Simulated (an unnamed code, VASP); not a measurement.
## Ba3HfO: VASP beside the unnamed code

File INCAR:

```
SYSTEM = Ba3HfO
PREC     = Accurate       ! precision mode
ENCUT    = 600            ! plane-wave cutoff, eV
EDIFF    = 1E-6           ! SCF threshold, eV
ISMEAR   = 0              ! smearing method
SIGMA    = 0.1            ! smearing width, eV
LREAL    = .False.        ! projectors in reciprocal space
LASPH    = .True.         ! aspherical terms in the spheres
NELM     = 80             ! most SCF steps
ALGO     = Normal         ! electronic algorithm
ISIF     = 3              ! what is computed and relaxed
LWAVE    = .False.        ! write WAVECAR
LCHARG   = .False.        ! write CHGCAR
GGA      = PE             ! functional
IBRION   = 2              ! ionic algorithm
NSW      = 100            ! ionic steps
EDIFFG   = -0.01          ! ionic threshold
```

Contents of KPOINTS:

```
regular mesh
0
Gamma
  6 6 10
  0 0 0
```

The input POSCAR:

```
Ba3HfO
1.0
    7.5475546754      0.0000000000      0.0000000000
    0.0000000000      7.5475546754      0.0000000000
    0.0000000000      0.0000000000      3.9758191979
Ba Hf O
3 1 1
Direct
    0.0000000000      0.5000000000      0.0000000000
    0.5000000000      0.0000000000      0.0000000000
    0.5000000000      0.5000000000      0.0000000000
    0.0000000000      0.0000000000      0.0000000000
    0.0000000000      0.0000000000      0.5000000000
```

Input for the unnamed code:

```yaml
crystal:
  lattice:
    - [7.5475546754, 0.0, 0.0]
    - [0.0, 7.5475546754, 0.0]
    - [0.0, 0.0, 3.9758191979]
  atoms:
    - { symbol: Ba, position: [0.0, 0.5, 0.0] }
    - { symbol: Ba, position: [0.5, 0.0, 0.0] }
    - { symbol: Ba, position: [0.5, 0.5, 0.0] }
    - { symbol: Hf, position: [0.0, 0.0, 0.0] }
    - { symbol: O, position: [0.0, 0.0, 0.5] }
basis:
  ecutwfc: 420
kpoints:
  mp_grid: { grid: [6, 6, 10] }
hamiltonian:
  xc: pbe
scf:
  occupations: { method: gaussian, width: 0.1 }
output:
  forces: true
  stress: true
  eigenvalues: true
  write_density: true
  write_potential: true
  elf: true
  volumetric_format: npy
relax:
  adjacent_minimum: "off"
  f_tol: 0.01
  max_steps: 80
  cell: { stress_tol: 0.05 }
```

Alike in both runs: task relaxation of cell and atoms; functional PBE; k mesh 6 × 6 × 10; occupations gaussian, width 0.1 eV; no spin polarisation.

|  | VASP | unnamed code |
| --- | --- | --- |
| version | VASP 6.6.1 | unnamed code |
| potentials or method | VASP PAW PBE potentials, release 64 (Ba_sv, Hf_pv, O) | scalar-relativistic, plane waves, PAW |
| plane-wave cutoff (eV) | 600 | 420 |
| valence electrons in the cell | 46 | 62 |

|  | VASP | unnamed code | unnamed code less VASP |
| --- | --- | --- | --- |
| gap on the k mesh at the Fermi level, each at its own relaxed structure (eV) | none | none | - |
| relaxed volume (Å³/atom) | 45.58 | 45.33 | -0.246 |
| relaxed length of the cell vector where the two differ most in proportion (Å) | 7.583 | 7.553 | -0.0296 |

A gap of «none» marks a metal or a gap that the smearing closes. VASP's potentials hold 46 valence electrons a cell and the unnamed code's 62, so a difference there can come from the potentials and not from the codes.

Spin-orbit coupling is off throughout.

Run times:

- unnamed code: 121 s of wall time on 1 thread of an Arm Neoverse V1, started by `dft run input.yaml --threads 1 --pin off --max-ram 2560MiB --backend cpu --events-out ev --progress --plain --runs-dir out`.

Each time is that of a single run on a shared host, so it is rough. The unnamed code's time covers its whole relaxation, of 3 steps. The unnamed code was a development build.
